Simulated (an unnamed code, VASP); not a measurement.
**Two plane-wave programs on InSb**

```
In Sb
1.0
     3.03914   -3.17860    0.00000
     3.03914    3.17860    0.00000
     0.00000    0.00000   18.01655
In Sb
6 6
Direct
  0.07967 0.92033 0.25000
  0.92033 0.07967 0.75000
  0.41384 0.58616 0.41023
  0.58616 0.41384 0.91023
  0.58616 0.41384 0.58977
  0.41384 0.58616 0.08977
  0.57724 0.42276 0.25000
  0.42276 0.57724 0.75000
  0.91876 0.08124 0.42393
  0.08124 0.91876 0.92393
  0.08124 0.91876 0.57607
  0.91876 0.08124 0.07607
```

Alike in both runs: task single point; functional LDA; k mesh 4 × 4 × 1; occupations gaussian, width 0.1 eV; no spin polarisation.

|  | VASP | unnamed code |
| --- | --- | --- |
| version | VASP 6.6.1 | unnamed code |
| potentials or method | VASP PAW LDA potentials, release 64 (In_d, Sb), cutoff 500 eV | scalar-relativistic, plane waves, PAW |
| valence electrons in the cell | 108 | 168 |

```csv
,VASP,unnamed code,unnamed code less VASP
gap on the k mesh at the Fermi level (eV),none,none,-
pressure (GPa),-3.9,-3.9,-0.06
"traceless stress, the component that is largest in VASP (GPa)",0.74,0.76,+0.012
rms of the force components (eV/Å),0.125,0.135,+0.0102
```

LDA's correlation is that of Perdew and Zunger in VASP and of Perdew and Wang (1992) in the unnamed code. Atom by atom the forces differ by 0.011 eV/Å (rms over components). A gap of «none» marks a metal or a gap that the smearing closes. VASP's potentials hold 108 valence electrons a cell and the unnamed code's 168, so a difference there can come from the potentials and not from the codes.

Neither program's run includes spin-orbit coupling.

Run times:

|  | VASP | unnamed code |
| --- | --- | --- |
| wall time | not given | 1.2 s |
| run on | 1 core | 8 threads |
| processor | Intel Xeon Platinum 8259CL (Skylake/Cascade Lake) | Intel Xeon 6975P-C (Granite Rapids) |
| launch command | `mpirun -np 1 vasp_std > vasp.out` | `dft run input.yaml --threads 8 --pin off --max-ram 22528MiB --backend cpu --events-out ev --progress --plain --runs-dir out` |

Each time is that of a single run on a host shared with other jobs, which can slow it. A run may also have computed things that aren't shown. The unnamed code was a development build. These times show the scale of the cost.
